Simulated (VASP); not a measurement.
A run of VASP 6.6.1:

File INCAR:

```
SYSTEM = CePd3
  PREC = Accurate
  ENCUT = 520
  EDIFF = 1E-6
  ISMEAR = 0
  SIGMA = 0.05
  LREAL = .FALSE.
  LASPH = .TRUE.
  NELM = 150
  ALGO = Normal
  ISIF = 2
  LWAVE = .FALSE.
  LCHARG = .FALSE.
  ISPIN = 2
  MAGMOM = 1 0 0 0
  LORBIT = 11
  LMAXMIX = 6
  GGA = PS
  NBANDS = 33
```

File KPOINTS:

```
Automatic mesh
0
G
  8 8 8
  0 0 0
```

POSCAR

```
CePd3
1.0
    4.2275960610      0.0000000000      0.0000000000
    0.0000000000      4.2275960610      0.0000000000
    0.0000000000      0.0000000000      4.2275960610
Ce Pd
1 3
Direct
    0.0000000000      0.0000000000      0.0000000000
    0.0000000000      0.5000000000      0.5000000000
    0.5000000000      0.5000000000      0.0000000000
    0.5000000000      0.0000000000      0.5000000000
```

Potentials or basis: VASP PAW PBE potentials, release 64 (Ce, Pd).

Launch:

```console
$ cat potpaw_PBE.64/Ce/POTCAR potpaw_PBE.64/Pd/POTCAR > POTCAR
$ mpirun -np 1 vasp_std > vasp.out
```

Hardware: 1 thread of Intel(R) Xeon(R) Platinum 8488C (Sapphire Rapids) (shared host).

Problem. How long does it take, and how much memory?

Solution. Wall time 100 s on 1 thread of Intel(R) Xeon(R) Platinum 8488C (Sapphire Rapids), on a shared host, peak memory 0.3 GiB. Counts: scf iterations 19, k points 35.
